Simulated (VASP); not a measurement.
# SnO (Cmce) in VASP: further runs

The runs below take SnO through single point, with PBE.

Program: VASP 6.6.1. These are calculated values, not measurements. Logs are shortened: lines on timing, memory, paths and dates and some standing lists are left out, and cuts for length are marked.

**1. The cell of the first run**

Symmetry: Cmce, No. 64, orthorhombic system. The conventional cell has a = 5.474 Å, b = 5.476 Å, c = 10.222 Å, α = 90.00°, β = 90.00°, γ = 90.00°. Within 3.0 Å of Sn (site symmetry m) lie 4 O at 2.25 to 2.26 Å. O (site symmetry 2) has 4 Sn at 2.25 to 2.26 Å and 4 O at 2.74 Å within 3.0 Å.

**2. Single point, PBE**

Input file INCAR:

```
SYSTEM = SnO
PREC = Accurate
ENCUT = 520
EDIFF = 1E-7
ISMEAR = 0
SIGMA = 0.02
LREAL = .False.
LASPH = .True.
NELM = 100
ALGO = Normal
ISIF = 2
LWAVE = .False.
LCHARG = .False.
GGA = PE
NBANDS = 50
```

Input file KPOINTS:

```
Automatic mesh
0
Gamma
  6 6 2
  0 0 0
```

Input file POSCAR:

```
SnO
1.0
    2.7369120000     -2.7377960000      0.0000000000
    2.7369120000      2.7377960000      0.0000000000
    0.0000000000      0.0000000000     10.2219600000
Sn O
4 4
Direct
    0.7365470000      0.2634530000      0.8638580000
    0.2634530000      0.7365470000      0.1361420000
    0.7634530000      0.2365470000      0.3638580000
    0.2365470000      0.7634530000      0.6361420000
    0.2619440000      0.2380560000      0.2500000000
    0.7380560000      0.7619440000      0.7500000000
    0.2380560000      0.2619440000      0.7500000000
    0.7619440000      0.7380560000      0.2500000000
```

Potentials or basis: VASP PAW PBE potentials, release 64 (Sn_d, O).

On the command line:

```console
$ cat potpaw_PBE.64/Sn_d/POTCAR potpaw_PBE.64/O/POTCAR > POTCAR
$ mpirun -np 1 vasp_std > vasp.out
```

OUTCAR:

```text
SYSTEM = SnO
   PREC = Accurate
   ENCUT = 520
   EDIFF = 1E-7
   ISMEAR = 0
   LREAL = .False.
   LASPH = .True.
   NELM = 100
   ISIF = 2
   GGA = PE

 ion  position               nearest neighbor table
   1  0.737  0.263  0.864-   6 2.25   7 2.25   7 2.26   6 2.26   4 3.59   4 3.59   4 3.59   4 3.59

   2  0.263  0.737  0.136-   5 2.25   8 2.25   5 2.26   8 2.26   3 3.59   3 3.59   3 3.59   3 3.59

   3  0.763  0.237  0.364-   5 2.25   8 2.25   8 2.26   5 2.26   2 3.59   2 3.59   2 3.59   2 3.59

   4  0.237  0.763  0.636-   6 2.25   7 2.25   6 2.26   7 2.26   1 3.59   1 3.59   1 3.59   1 3.59

   5  0.262  0.238  0.250-   2 2.25   3 2.25   3 2.26   2 2.26
   6  0.738  0.762  0.750-   1 2.25   4 2.25   1 2.26   4 2.26
   7  0.238  0.262  0.750-   1 2.25   4 2.25   4 2.26   1 2.26
   8  0.762  0.738  0.250-   2 2.25   3 2.25   2 2.26   3 2.26

  LATTYP: Found a base centered orthorhombic cell.
 ALAT       =     5.4738240000
 B/A-ratio  =     1.0003229918
 C/A-ratio  =     1.8674257704

  Lattice vectors:

 A1 = (   2.7369120000,  -2.7377960000,   0.0000000000)
 A2 = (   2.7369120000,   2.7377960000,   0.0000000000)
 A3 = (   0.0000000000,   0.0000000000,  10.2219600000)

Analysis of symmetry for initial positions (statically):
=====================================================================
 Subroutine PRICEL returns:
 Original cell was already a primitive cell.

 Routine SETGRP: Setting up the symmetry group for a
 base centered orthorhombic supercell.

 Subroutine GETGRP returns: Found  8 space group operations
 (whereof  4 operations were pure point group operations)
 out of a pool of  8 trial point group operations.

The static configuration has the point symmetry C_2h.
 The point group associated with its full space group is D_2h.

Analysis of symmetry for dynamics (positions and initial velocities):
=====================================================================
 Subroutine PRICEL returns:
 Original cell was already a primitive cell.

 Routine SETGRP: Setting up the symmetry group for a
 base centered orthorhombic supercell.

 Subroutine GETGRP returns: Found  8 space group operations
 (whereof  4 operations were pure point group operations)
 out of a pool of  8 trial point group operations.

The dynamic configuration has the point symmetry C_2h.
 The point group associated with its full space group is D_2h.

 Subroutine INISYM returns: Found  8 space group operations
 (whereof  4 operations are pure point group operations),
 and found     1 'primitive' translations

[... 112 lines left out ...]
   ISIF   =      2    stress and relaxation
   ISYM   =      2    0-nonsym 1-usesym 2-fastsym
   POTIM  = 0.5000    time-step for ionic-motion
   TEBEG  =    0.0;   TEEND  =   0.0 temperature during run
   PSTRESS=    0.0 pullay stress
   NELECT =      80.0000    total number of electrons
   NUPDOWN=      -1.0000    fix difference up-down
   EMIN   =  10.00;   EMAX   =-10.00  energy-range for DOS
   EFERMI =   0.00;   METHOD = LEGACY
   ISMEAR =     0;   SIGMA  =   0.02  broadening in eV -4-tet -1-fermi 0-gaus
   EFERMI_NEDOS =   21; number of points for ismear=-14 and -15
   IALGO  =     38    algorithm
   IMIX   =      4    mixing-type and parameters
     AMIX     =   0.40;   BMIX     =  1.00
     AMIX_MAG =   1.60;   BMIX_MAG =  1.00
  volume/ion in A,a.u.               =      19.15       129.22
  Fermi-wavevector in a.u.,A,eV,Ry     =   1.318346  2.491313 23.647424  1.738037
  Thomas-Fermi vector in A             =   2.448323
   LORBIT       =      0    0 simple, 1 ext, 2 COOP (PROOUT), +10 PAW based schemes
   GGA     = PE    functional components
   LHFCALC =     F    Hartree Fock is set to
   AEXX    =    0.0000 exact exchange contribution
   IVDW    =     0    specifies the selected vdW correction
   LEPSILON=     F    determine dielectric tensor
   LRPA    =     F    only Hartree local field effects (RPA)
 non-spin polarized calculation
 Gauss-broadening in eV      SIGMA  =   0.02
  energy-cutoff  :      520.00
  volume of cell :      153.19
 maximum number of plane-waves:      4172
 NGX is ok and might be reduce to    30

 number of electron      80.0000000 magnetization

 Free energy of the ion-electron system (eV)
  ---------------------------------------------------
  ext. energy  EPLUGINS =         0.00000000
  ---------------------------------------------------
  free energy    TOTEN  =       -45.44509379 eV

  energy without entropy =      -45.44509379  energy(sigma->0) =      -45.44509379

 E-fermi :   6.1712     XC(G=0):  -9.7647

 val. band max:        6.0178287914   @ k =   0.0000   0.0000   0.0000
 cond. band min:       6.5601155921   @ k =   0.5000   0.5000   0.0000
 fundamental gap:      0.5422868007
 Fermi energy:         6.1712339577

 k-point     1 :       0.0000    0.0000    0.0000
  band No.  band energies     occupation
      1     -15.7008      2.00000
      2     -15.6925      2.00000
      3     -15.3567      2.00000
      4     -15.3483      2.00000
      5     -15.3414      2.00000
      6     -15.3406      2.00000
[... 1261 lines left out ...]
     49      12.1446      0.00000
     50      12.1505      0.00000

 [... further k-points ...]

------------------------ aborting loop because EDIFF is reached ----------------------------------------

  FORCE on cell =-STRESS in cart. coord.  units (eV):
  Direction    XX          YY          ZZ          XY          YZ          ZX
  --------------------------------------------------------------------------------------
  -------------------------------------------------------------------------------------
  Total       -0.1818364     -0.1766490     -0.2519379      0.0000000     -0.0000000      0.0000000
  in kB       -1.9018016     -1.8475475     -2.6349841      0.0000000     -0.0000000      0.0000000
  external PRESSURE =      -2.1281111 kB  Pullay stress =       0.0000000 kB

 VOLUME and BASIS-vectors are now :
 -----------------------------------------------------------------------------
  energy-cutoff  :      520.00
  volume of cell :      153.19
      direct lattice vectors                 reciprocal lattice vectors
     2.736912000 -2.737796000  0.000000000     0.182687642 -0.182628655  0.000000000
     2.736912000  2.737796000  0.000000000     0.182687642  0.182628655  0.000000000
     0.000000000  0.000000000 10.221960000     0.000000000  0.000000000  0.097828596

 POSITION                                       TOTAL-FORCE (eV/Angst)
 -----------------------------------------------------------------------------------
      2.73691     -1.29523      8.83032         0.000000     -0.049053     -0.007662
      2.73691      1.29523      1.39164         0.000000      0.049053      0.007662
      2.73691     -1.44256      3.71934         0.000000      0.049053     -0.007662
      2.73691      1.44256      6.50262         0.000000     -0.049053      0.007662
      1.36846     -0.06540      2.55549         0.000000     -0.001285      0.000000
      4.10537      0.06540      7.66647         0.000000      0.001285      0.000000
      1.36846      0.06540      7.66647         0.000000      0.001285      0.000000
      4.10537     -0.06540      2.55549         0.000000     -0.001285      0.000000
 -----------------------------------------------------------------------------------
    total drift:                                0.000000     -0.000000      0.000000

  FREE ENERGIE OF THE ION-ELECTRON SYSTEM (eV)
  ---------------------------------------------------
  free  energy   TOTEN  =       -45.4450937944 eV

  energy  without entropy=      -45.4450937944  energy(sigma->0) =      -45.44509379
```

OSZICAR:

```text
N       E                     dE             d eps       ncg     rms          rms(c)
DAV:   1     0.105619315976E+04    0.10562E+04   -0.38186E+04  2844   0.239E+03
DAV:   2     0.163922703805E+03   -0.89227E+03   -0.85225E+03  2648   0.689E+02
DAV:   3    -0.350841481942E+02   -0.19901E+03   -0.18895E+03  2988   0.247E+02
DAV:   4    -0.524437627261E+02   -0.17360E+02   -0.17064E+02  3024   0.758E+01
DAV:   5    -0.531039500892E+02   -0.66019E+00   -0.65857E+00  3004   0.152E+01    0.165E+01
DAV:   6    -0.453894581662E+02    0.77145E+01   -0.32151E+01  4030   0.506E+01    0.686E+00
DAV:   7    -0.454921705491E+02   -0.10271E+00   -0.50449E+00  2850   0.975E+00    0.384E+00
DAV:   8    -0.454720510683E+02    0.20119E-01   -0.95193E-01  3964   0.523E+00    0.136E+00
DAV:   9    -0.454423203901E+02    0.29731E-01   -0.16526E-01  4022   0.342E+00    0.410E-01
DAV:  10    -0.454475434079E+02   -0.52230E-02   -0.29262E-02  3532   0.140E+00    0.375E-01
DAV:  11    -0.454448918536E+02    0.26516E-02   -0.82248E-03  3708   0.768E-01    0.657E-02
DAV:  12    -0.454451024717E+02   -0.21062E-03   -0.24897E-03  2990   0.210E-01    0.605E-02
DAV:  13    -0.454450964352E+02    0.60365E-05   -0.11086E-04  3448   0.946E-02    0.345E-02
DAV:  14    -0.454450955564E+02    0.87883E-06   -0.12733E-05  3072   0.183E-02    0.171E-02
DAV:  15    -0.454450936425E+02    0.19139E-05   -0.87475E-06  3368   0.172E-02    0.420E-03
DAV:  16    -0.454450938378E+02   -0.19528E-06   -0.74413E-07  3014   0.615E-03    0.260E-03
DAV:  17    -0.454450937944E+02    0.43405E-07   -0.45830E-07  2712   0.452E-03
   1 F= -.45445094E+02 E0= -.45445094E+02  d E =-.440895E-29
```

Wall time 3.9 min (1 thread of Intel Xeon Platinum 8488C (Sapphire Rapids), shared host); peak memory 0.33 GiB.

Results:

| Item | Value |
| --- | --- |
| Free energy | -45.4451 eV |
| Pressure | -0.2 GPa |
| Largest force | 0.050 eV/Å |
| Band gap on the k mesh | 0.54 eV |

Forces in eV/Å, atoms in the order of the input:
```
Sn   0.000 -0.049 -0.008
Sn   0.000  0.049  0.008
Sn   0.000  0.049 -0.008
Sn   0.000 -0.049  0.008
O    0.000 -0.001  0.000
O    0.000  0.001  0.000
O    0.000  0.001  0.000
O    0.000 -0.001  0.000
```

Stress tensor (GPa, compression positive):
```
-0.19  0.00  0.00
 0.00 -0.18  0.00
 0.00  0.00 -0.26
```

Levels at points of the mesh, in eV from the valence-band top:
```tsv
k point	band 36	band 37	band 38	band 39	band 40	band 41	band 42	band 43	band 44	band 45
(0.00, 0.00, 0.00)	-2.85	-2.84	-2.84	-1.94	0.00	1.74	1.88	3.36	3.36	3.77
(0.50, 0.00, 0.00)	-4.40	-2.32	-2.32	-1.51	-1.51	2.43	2.43	3.01	3.01	5.55
(0.50, 0.50, 0.00)	-2.20	-2.20	-2.20	-1.76	-1.73	0.54	0.56	2.63	2.64	3.63
(0.00, 0.00, 0.50)	-2.85	-2.84	-2.84	-0.70	-0.70	1.69	1.69	3.85	3.85	3.85
(0.50, 0.00, 0.50)	-4.41	-2.00	-2.00	-1.80	-1.80	2.62	2.62	2.80	2.80	5.64
(0.50, 0.50, 0.50)	-2.20	-2.07	-2.07	-2.04	-2.04	1.27	1.27	1.29	1.29	4.98
```

Caveat: semilocal functionals underestimate gaps, and a narrow one can read as zero; spin-orbit coupling is left out, which moves the levels of the heavy elements. A k mesh can miss the band edges.

**3. Single point, PBE**

Input file INCAR:

```
PREC = Accurate ; ENCUT = 520
EDIFF = 1E-6 ; ISMEAR = 0
SIGMA = 0.02 ; LREAL = False
LASPH = True ; NELM = 60
ALGO = Normal ; ISIF = 2
LWAVE = False ; LCHARG = False
GGA = PE ; NBANDS = 50
```

Input file KPOINTS:

```
Automatic mesh
0
Gamma
  6 6 2
  0.5 0.5 0.5
```

POSCAR is that of step 2.

Potentials or basis: VASP PAW PBE potentials, release 64 (Sn_d, O).

On the command line:

```console
$ cat potpaw_PBE.64/Sn_d/POTCAR potpaw_PBE.64/O/POTCAR > POTCAR
$ mpirun -np 1 vasp_std > vasp.out
```

Wall time 2.3 min (1 thread of Intel Xeon Platinum 8488C (Sapphire Rapids), shared host); peak memory 0.28 GiB.

Results (log left out):

```yaml
Free_energy: -45.4448 eV
Pressure: -0.2 GPa
Largest_force: 0.050 eV/Å
Band_gap_on_the_k_mesh: 1.16 eV
```

Forces in eV/Å, atoms in the order of the input:
```
Sn   0.000 -0.049 -0.007
Sn   0.000  0.049  0.007
Sn   0.000  0.049 -0.007
Sn   0.000 -0.049  0.007
O    0.000 -0.001  0.000
O    0.000  0.001  0.000
O    0.000  0.001  0.000
O    0.000 -0.001  0.000
```

Stress tensor (GPa, compression positive):
```
-0.19  0.00  0.00
 0.00 -0.18  0.00
 0.00  0.00 -0.27
```

Levels at points of the mesh, in eV from the valence-band top:
| k point | band 36 | band 37 | band 38 | band 39 | band 40 | band 41 | band 42 | band 43 | band 44 | band 45 |
| --- | --- | --- | --- | --- | --- | --- | --- | --- | --- | --- |
| (0.08, 0.08, 0.25) | -2.60 | -2.60 | -2.58 | -1.15 | 0.00 | 2.16 | 2.32 | 2.84 | 3.55 | 3.88 |

Caveat: spin-orbit coupling is left out, which moves the levels of the heavy elements; a shifted mesh leaves out Γ, where band edges can lie.
